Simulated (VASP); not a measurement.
# ScAlN2 (I4_1/amd) in VASP: a series of runs

ScAlN2 is run at these levels: PBE; tasks: single point.

All numbers are computed with VASP 6.6.1; they aren't measurements. Logs are shortened: lines on timing, memory, paths and dates and some standing lists are left out, and cuts for length are marked.

## 1. The cell of the first run

Symmetry: I4_1/amd, No. 141, tetragonal system. The conventional cell has a = 4.399 Å, b = 4.399 Å, c = 8.397 Å, α = 90.00°, β = 90.00°, γ = 90.00°. Within 2.9 Å of Sc (site symmetry -4m2) lie 6 N at 2.20 Å. Al (site symmetry -4m2) has 6 N at 1.99 to 2.20 Å within 2.6 Å. Within 2.6 Å of N (site symmetry 2mm) lie 3 Al at 1.99 to 2.20 Å and 3 Sc at 2.20 Å.

## 2. Single point, PBE

Contents of INCAR:

```
SYSTEM = ScAlN2
PREC = Accurate
ENCUT = 600
EDIFF = 1E-6
ISMEAR = 0
SIGMA = 0.1
LREAL = .False.
LASPH = .True.
NELM = 120
ALGO = Normal
ISIF = 2
LWAVE = .False.
LCHARG = .False.
GGA = PE
NBANDS = 34
GGA_COMPAT = .False.
```

Contents of KPOINTS:

```
regular mesh
0
Gamma
  6 6 6
  0 0 0
```

Contents of POSCAR:

```
ScAlN2
1.0
   -2.1994840000      2.1994840000      4.1986215000
    2.1994840000     -2.1994840000      4.1986215000
    2.1994840000      2.1994840000     -4.1986215000
Sc Al N
2 2 4
Direct
    0.7500000000      0.2500000000      0.5000000000
    0.0000000000      0.0000000000      0.0000000000
    0.2500000000      0.7500000000      0.5000000000
    0.5000000000      0.5000000000      0.0000000000
    0.4875140000      0.9875140000      0.5000000000
    0.2624860000      0.2624860000      0.0000000000
    0.0124860000      0.5124860000      0.5000000000
    0.7375140000      0.7375140000      0.0000000000
```

Potentials or basis: VASP PAW PBE potentials, release 64 (Sc_sv, Al, N).

Run with:

```bash
> cat potpaw_PBE.64/Sc_sv/POTCAR potpaw_PBE.64/Al/POTCAR potpaw_PBE.64/N/POTCAR > POTCAR
> mpirun -np 1 vasp_std > vasp.out
```

OUTCAR:

```text
SYSTEM = ScAlN2
   PREC = Accurate
   ENCUT = 600
   EDIFF = 1E-6
   ISMEAR = 0
   LREAL = .False.
   LASPH = .True.
   NELM = 120
   ISIF = 2
   GGA = PE

 ion  position               nearest neighbor table
   1  0.750  0.250  0.500-   6 2.20   8 2.20   6 2.20   8 2.20   7 2.20   5 2.20   2 3.04   2 3.04
                             2 3.04   4 3.04   4 3.04   4 3.04   4 3.04   2 3.04   3 3.11   3 3.11
   2  0.000  0.000  0.000-   7 2.20   5 2.20   7 2.20   5 2.20   6 2.20   8 2.20   1 3.04   1 3.04
                             1 3.04   3 3.04   3 3.04   1 3.04   3 3.04   3 3.04   4 3.11   4 3.11
   3  0.250  0.750  0.500-   5 1.99   7 1.99   6 2.20   8 2.20   6 2.20   8 2.20   2 3.04   2 3.04
                             2 3.04   4 3.04   4 3.04   2 3.04   4 3.04   4 3.04   1 3.11   1 3.11
   4  0.500  0.500  0.000-   6 1.99   8 1.99   7 2.20   5 2.20   7 2.20   5 2.20   1 3.04   1 3.04
                             1 3.04   3 3.04   3 3.04   3 3.04   3 3.04   1 3.04   2 3.11   2 3.11
   5  0.488  0.988  0.500-   3 1.99   4 2.20   2 2.20   2 2.20   4 2.20   1 2.20
   6  0.262  0.262  0.000-   4 1.99   3 2.20   1 2.20   3 2.20   1 2.20   2 2.20
   7  0.012  0.512  0.500-   3 1.99   2 2.20   4 2.20   2 2.20   4 2.20   1 2.20
   8  0.738  0.738  0.000-   4 1.99   1 2.20   3 2.20   1 2.20   3 2.20   2 2.20

  LATTYP: Found a body centered tetragonal cell.
 ALAT       =     4.3989680000
 C/A-ratio  =     1.9089120448

  Lattice vectors:

 A1 = (  -2.1994840000,   2.1994840000,   4.1986215000)
 A2 = (   2.1994840000,  -2.1994840000,   4.1986215000)
 A3 = (   2.1994840000,   2.1994840000,  -4.1986215000)

Analysis of symmetry for initial positions (statically):
=====================================================================
 Subroutine PRICEL returns:
 Original cell was already a primitive cell.

 Routine SETGRP: Setting up the symmetry group for a
 body centered tetragonal supercell.

 Subroutine GETGRP returns: Found 16 space group operations
 (whereof  8 operations were pure point group operations)
 out of a pool of 16 trial point group operations.

The static configuration has the point symmetry D_2d.
 The point group associated with its full space group is D_4h.

Analysis of symmetry for dynamics (positions and initial velocities):
=====================================================================
 Subroutine PRICEL returns:
 Original cell was already a primitive cell.

 Routine SETGRP: Setting up the symmetry group for a
 body centered tetragonal supercell.

 Subroutine GETGRP returns: Found 16 space group operations
 (whereof  8 operations were pure point group operations)
 out of a pool of 16 trial point group operations.

The dynamic configuration has the point symmetry D_2d.
 The point group associated with its full space group is D_4h.

 Subroutine INISYM returns: Found 16 space group operations
 (whereof  8 operations are pure point group operations),
 and found     1 'primitive' translations

----------------------------------------------------------------------------------------

                                     Primitive cell

  volume of cell :      81.2472

  direct lattice vectors                    reciprocal lattice vectors
    -2.199484000  2.199484000  4.198621500     0.000000000  0.227326046  0.119086705
     2.199484000 -2.199484000  4.198621500     0.227326046  0.000000000  0.119086705
     2.199484000  2.199484000 -4.198621500     0.227326046  0.227326046  0.000000000

  length of vectors
     5.225311688  5.225311688  5.225311688     0.256629644  0.256629644  0.321487577

  position of ions in fractional coordinates (direct lattice)
     0.750000000  0.250000000  0.500000000
     0.000000000  0.000000000  0.000000000
     0.250000000  0.750000000  0.500000000
     0.500000000  0.500000000  0.000000000
     0.487514000  0.987514000  0.500000000
     0.262486000  0.262486000  0.000000000
     0.012486000  0.512486000  0.500000000
     0.737514000  0.737514000  0.000000000

  ion indices of the primitive-cell ions
   primitive index   ion index
                 1           1
                 2           2
                 3           3
                 4           4
                 5           5
                 6           6
                 7           7
                 8           8

----------------------------------------------------------------------------------------

 KPOINTS: regular mesh

Automatic generation of k-mesh.
 Grid dimensions read from file:
 generate k-points for:    6    6    6

 Generating k-lattice:

  Cartesian coordinates                     Fractional coordinates (reciprocal lattice)
     0.000000000  0.037887674  0.019847784     0.166666667  0.000000000  0.000000000
     0.037887674  0.000000000  0.019847784     0.000000000  0.166666667  0.000000000
     0.037887674  0.037887674  0.000000000     0.000000000  0.000000000  0.166666667

  Length of vectors
     0.042771607  0.042771607  0.053581263

  Shift w.r.t. Gamma in fractional coordinates (k-lattice)
     0.000000000  0.000000000  0.000000000

 Subroutine IBZKPT returns following result:
 ===========================================

 Found     30 irreducible k-points:

 Following reciprocal coordinates:
            Coordinates               Weight
  0.000000  0.000000  0.000000      1.000000
  0.166667  0.000000 -0.000000      8.000000
  0.333333  0.000000  0.000000      8.000000
  0.500000 -0.000000  0.000000      4.000000
  0.166667  0.166667  0.000000      8.000000
  0.333333  0.166667 -0.000000     16.000000
[... 16 lines left out ...]
 -0.333333 -0.333333  0.166667      8.000000
 -0.166667 -0.333333  0.166667      8.000000
 [... further k-points ...]
   k-points           NKPTS =     30   k-points in BZ     NKDIM =     30   number of bands    NBANDS=     34
   number of dos      NEDOS =    301   number of ions     NIONS =      8
   total plane-waves  NPLWV =  74088
   dimension x,y,z NGX =    42 NGY =   42 NGZ =   42
   dimension x,y,z NGXF=    84 NGYF=   84 NGZF=   84
   ions per type =               2   2   4
   NGX,Y,Z   is equivalent  to a cutoff of  13.36, 13.36, 13.36 a.u.
   NGXF,Y,Z  is equivalent  to a cutoff of  26.73, 26.73, 26.73 a.u.
 SYSTEM =  ScAlN2
   PREC   = accura    normal or accurate (medium, high low for compatibility)
   ISTART =      0    job   : 0-new  1-cont  2-samecut
   ICHARG =      2    charge: 1-file 2-atom 10-const
   ISPIN  =      1    spin polarized calculation?
   LNONCOLLINEAR =      F non collinear calculations
   LSORBIT =      F    spin-orbit coupling
   LASPH  =      T    aspherical Exc in radial PAW
   ENCUT  =  600.0 eV  44.10 Ry    6.64 a.u.  10.44 10.44 10.44*2*pi/ulx,y,z
   NELM   =    120;   NELMIN=  2; NELMDL= -5     # of ELM steps
   EDIFF  = 0.1E-05   stopping-criterion for ELM
   LREAL  =      F    real-space projection
   EDIFFG = 0.1E-04   stopping-criterion for IOM
   NSW    =      0    number of steps for IOM
   IBRION =     -1    ionic relax: 0-MD 1-quasi-New 2-CG
   NFREE  =      0    steps in history (QN), initial steepest desc. (CG)
   ISIF   =      2    stress and relaxation
   ISYM   =      2    0-nonsym 1-usesym 2-fastsym
   POTIM  = 0.5000    time-step for ionic-motion
   TEBEG  =    0.0;   TEEND  =   0.0 temperature during run
   PSTRESS=    0.0 pullay stress
   NELECT =      48.0000    total number of electrons
   NUPDOWN=      -1.0000    fix difference up-down
   EMIN   =  10.00;   EMAX   =-10.00  energy-range for DOS
   EFERMI =   0.00;   METHOD = LEGACY
   ISMEAR =     0;   SIGMA  =   0.10  broadening in eV -4-tet -1-fermi 0-gaus
   EFERMI_NEDOS =   21; number of points for ismear=-14 and -15
   IALGO  =     38    algorithm
   IMIX   =      4    mixing-type and parameters
     AMIX     =   0.40;   BMIX     =  1.00
     AMIX_MAG =   1.60;   BMIX_MAG =  1.00
  volume/ion in A,a.u.               =      10.16        68.54
  Fermi-wavevector in a.u.,A,eV,Ry     =   1.373681  2.595880 25.674176  1.886999
  Thomas-Fermi vector in A             =   2.499176
   LORBIT       =      0    0 simple, 1 ext, 2 COOP (PROOUT), +10 PAW based schemes
   GGA     = PE    functional components
   LHFCALC =     F    Hartree Fock is set to
   AEXX    =    0.0000 exact exchange contribution
   IVDW    =     0    specifies the selected vdW correction
   LEPSILON=     F    determine dielectric tensor
   LRPA    =     F    only Hartree local field effects (RPA)
 non-spin polarized calculation
 Gauss-broadening in eV      SIGMA  =   0.10
  energy-cutoff  :      600.00
  volume of cell :       81.25
 maximum number of plane-waves:      2740
 NGX is ok and might be reduce to    42

 number of electron      48.0000006 magnetization

 Free energy of the ion-electron system (eV)
  ---------------------------------------------------
  ext. energy  EPLUGINS =         0.00000000
  ---------------------------------------------------
  free energy    TOTEN  =       -64.85816999 eV

  energy without entropy =      -64.85816999  energy(sigma->0) =      -64.85816999

 E-fermi :   7.7045     XC(G=0): -11.9278

 val. band max:        7.2623249205   @ k =   0.0000   0.0000   0.0000
 cond. band min:       8.2175478783   @ k =   0.5000   0.5000   0.5000
 fundamental gap:      0.9552229578
 Fermi energy:         7.7044994263

 k-point     1 :       0.0000    0.0000    0.0000
  band No.  band energies     occupation
      1     -40.9218      2.00000
      2     -40.8157      2.00000
      3     -19.8253      2.00000
      4     -19.6721      2.00000
      5     -19.6721      2.00000
      6     -19.5148      2.00000
[... 26 lines left out ...]
     33      12.0612      0.00000
     34      12.4181      0.00000

 k-point     2 :       0.1667    0.0000   -0.0000
  band No.  band energies     occupation
      1     -40.9164      2.00000
      2     -40.8208      2.00000
      3     -19.8277      2.00000
      4     -19.7016      2.00000
      5     -19.6794      2.00000
      6     -19.5161      2.00000
[... 806 lines left out ...]
 k-point    24 :      -0.1667   -0.3333    0.1667
  band No.  band energies     occupation
      1     -40.9038      2.00000
      2     -40.8336      2.00000
      3     -19.7919      2.00000
      4     -19.7267      2.00000
      5     -19.7025      2.00000
      6     -19.5104      2.00000
[... 26 lines left out ...]
     33      12.8372      0.00000
     34      12.9619      0.00000

 [... further k-points ...]

------------------------ aborting loop because EDIFF is reached ----------------------------------------

  FORCE on cell =-STRESS in cart. coord.  units (eV):
  Direction    XX          YY          ZZ          XY          YZ          ZX
  --------------------------------------------------------------------------------------
  -------------------------------------------------------------------------------------
  Total       -0.0464203     -0.0464203     -0.0611786      0.0000000      0.0000000      0.0000000
  in kB       -0.9153995     -0.9153995     -1.2064299      0.0000000      0.0000000      0.0000000
  external PRESSURE =      -1.0124096 kB  Pullay stress =       0.0000000 kB

 VOLUME and BASIS-vectors are now :
 -----------------------------------------------------------------------------
  energy-cutoff  :      600.00
  volume of cell :       81.25
      direct lattice vectors                 reciprocal lattice vectors
    -2.199484000  2.199484000  4.198621500     0.000000000  0.227326046  0.119086705
     2.199484000 -2.199484000  4.198621500     0.227326046  0.000000000  0.119086705
     2.199484000  2.199484000 -4.198621500     0.227326046  0.227326046  0.000000000

 POSITION                                       TOTAL-FORCE (eV/Angst)
 -----------------------------------------------------------------------------------
      0.00000      2.19948      2.09931        -0.000000     -0.000000     -0.000000
      0.00000      0.00000      0.00000        -0.000000     -0.000000     -0.000000
      2.19948      0.00000      2.09931        -0.000000     -0.000000     -0.000000
      0.00000      0.00000      4.19862        -0.000000     -0.000000     -0.000000
      2.19948      0.00000      4.09377         0.000000     -0.000000      0.003376
      0.00000      0.00000      2.20416        -0.000000      0.000000     -0.003376
      2.19948      0.00000      0.10485         0.000000     -0.000000     -0.003376
      0.00000      0.00000      6.19308        -0.000000      0.000000      0.003376
 -----------------------------------------------------------------------------------
    total drift:                                0.000000      0.000000     -0.000000

  FREE ENERGIE OF THE ION-ELECTRON SYSTEM (eV)
  ---------------------------------------------------
  free  energy   TOTEN  =       -64.8581699857 eV

  energy  without entropy=      -64.8581699857  energy(sigma->0) =      -64.85816999
```

Wall time 2.1 min (1 thread of Oxide Virtual Turin-like, shared host); peak memory 0.27 GiB.

What came out:

| Item | Value |
| --- | --- |
| Free energy | -64.8582 eV |
| Pressure | -0.1 GPa |
| Largest force | 0.003 eV/Å |
| Band gap on the k mesh | 0.96 eV (least direct gap 1.05 eV) |

Forces in eV/Å, atoms in the order of the input:
```
Sc   0.000  0.000  0.000
Sc   0.000  0.000  0.000
Al   0.000  0.000  0.000
Al   0.000  0.000  0.000
N    0.000  0.000  0.003
N    0.000  0.000 -0.003
N    0.000  0.000 -0.003
N    0.000  0.000  0.003
```

## 3. Single point, PBE

This run uses another cell than the first one, of 10.13 Å³/atom.

Contents of INCAR:

```
PREC     = Accurate       # precision mode
ENCUT    = 600            # plane-wave cutoff, eV
EDIFF    = 1E-6           # SCF threshold, eV
ISMEAR   = 0              # smearing method
SIGMA    = 0.02           # smearing width, eV
LREAL    = F              # projectors in reciprocal space
LASPH    = T              # aspherical terms in the spheres
NELM     = 120            # most SCF steps
ALGO     = Normal         # electronic algorithm
ISIF     = 2              # what is computed and relaxed
LWAVE    = F              # write WAVECAR
LCHARG   = T              # write CHGCAR
GGA      = PE             # functional
LELF     = T              # ELF
LVHAR    = T            
NBANDS   = 34             # bands
GGA_COMPAT= F
```

Contents of KPOINTS:

```
regular mesh
0
Gamma
  10 10 10
```

Contents of POSCAR:

```
ScAlN2
1.0
   -2.1967422768      2.1967422768      4.1966493003
    2.1967422768     -2.1967422768      4.1966493003
    2.1967422768      2.1967422768     -4.1966493003
Sc Al N
2 2 4
Direct
    0.7500000000      0.2500000000      0.5000000000
    0.0000000000      0.0000000000      0.0000000000
    0.2500000000      0.7500000000      0.5000000000
    0.5000000000      0.5000000000      0.0000000000
    0.4878718695      0.9878718695      0.5000000000
    0.2621281305      0.2621281305      0.0000000000
    0.0121281305      0.5121281305      0.5000000000
    0.7378718695      0.7378718695      0.0000000000
```

Potentials or basis: VASP PAW PBE potentials, release 64 (Sc_sv, Al, N).

Run with:

```bash
> cat potpaw_PBE.64/Sc_sv/POTCAR potpaw_PBE.64/Al/POTCAR potpaw_PBE.64/N/POTCAR > POTCAR
> mpirun -np 1 vasp_std > vasp.out
```

Run time: 6.6 min. Hardware: 1 thread of Oxide Virtual Turin-like, shared host; peak memory 0.43 GiB.

The run converged. Its results:

```yaml
Free_energy: -64.8574 eV
Pressure: 0.5 GPa
Largest_force: 0.046 eV/Å
Band_gap_on_the_k_mesh: 0.96 eV (least direct gap 1.05 eV)
```

Forces on the atoms (eV/Å):
```
Sc   0.000  0.000  0.000
Sc   0.000  0.000  0.000
Al   0.000  0.000  0.000
Al   0.000  0.000  0.000
N    0.000  0.000 -0.046
N    0.000  0.000  0.046
N    0.000  0.000  0.046
N    0.000  0.000 -0.046
```

Levels at points of the mesh, in eV from the valence-band top:
```csv
k point,band 22,band 23,band 24,band 25,band 26,band 27
"(0.00, 0.00, 0.00)",-0.44,0.00,0.00,1.05,2.86,2.86
"(0.50, 0.00, 0.00)",-1.31,-1.15,-1.00,2.32,3.89,3.99
"(0.50, 0.50, 0.00)",-2.02,-1.33,-1.33,4.36,4.36,4.47
"(0.50, 0.50, 0.50)",-0.94,-0.85,-0.85,0.96,0.96,2.29
```

A k mesh can miss the band edges.

## 4. Single point, PBE

This run uses another cell than the first one, of 10.13 Å³/atom.

Contents of INCAR:

```
ALGO = Normal
EDIFF = 1E-6
ENCUT = 600
GGA = PE
GGA_COMPAT = False
ISIF = 2
ISMEAR = 0
LASPH = True
LCHARG = False
LREAL = False
LWAVE = False
NBANDS = 34
NELM = 120
PREC = Accurate
SIGMA = 0.05
```

Contents of KPOINTS:

```
k-points
0
Gamma
  10 10 10
```

POSCAR is that of step 3.

Run with:

```bash
> cat potpaw_PBE.64/Sc_sv/POTCAR potpaw_PBE.64/Al/POTCAR potpaw_PBE.64/N/POTCAR > POTCAR
> mpirun -np 1 vasp_std > vasp.out
```

Run time: 9 min. Hardware: 1 thread of Oxide Virtual Turin-like, shared host; peak memory 0.43 GiB.

Results (log left out):

```yaml
Free_energy: -64.8574 eV
Pressure: 0.5 GPa
Largest_force: 0.046 eV/Å
Band_gap_on_the_k_mesh: 0.96 eV (least direct gap 1.05 eV)
```

Forces in eV/Å, atoms in the order of the input:
```
Sc   0.000  0.000  0.000
Sc   0.000  0.000  0.000
Al   0.000  0.000  0.000
Al   0.000  0.000  0.000
N    0.000  0.000 -0.046
N    0.000  0.000  0.046
N    0.000  0.000  0.046
N    0.000  0.000 -0.046
```

Levels at points of the mesh, in eV from the valence-band top:
```csv
k point,band 22,band 23,band 24,band 25,band 26,band 27
"(0.00, 0.00, 0.00)",-0.44,0.00,0.00,1.05,2.86,2.86
"(0.50, 0.00, 0.00)",-1.31,-1.15,-1.00,2.32,3.89,3.99
"(0.50, 0.50, 0.00)",-2.02,-1.33,-1.33,4.36,4.36,4.47
"(0.50, 0.50, 0.50)",-0.94,-0.85,-0.85,0.96,0.96,2.29
```

## 5. The runs side by side

| cell | k mesh | smearing | gap on the mesh (eV) | pressure (GPa) | largest force (eV/Å) |
| --- | --- | --- | --- | --- | --- |
| a = 5.225 Å, angles 130.2, 130.2, 73.1°, 8 atoms, atomic positions A | 6 × 6 × 6 | gaussian 0.1 eV | 0.96 | -0.1 | - |
| a = 5.221 Å, angles 130.2, 130.2, 73.0°, 8 atoms, atomic positions B | 10 × 10 × 10 | gaussian 0.02 eV | 0.96 | 0.5 | 0.05 |
| a = 5.221 Å, angles 130.2, 130.2, 73.0°, 8 atoms, atomic positions B | 10 × 10 × 10 | gaussian 0.05 eV | 0.96 | 0.5 | 0.05 |

Alike in all rows: task single point; level PBE; potentials or basis VASP PAW PBE potentials, release 64 (Sc_sv, Al, N); no spin polarisation; cutoff (eV) 600.

Total energies depend on the potentials used, so only differences within one code and one set of settings carry meaning.
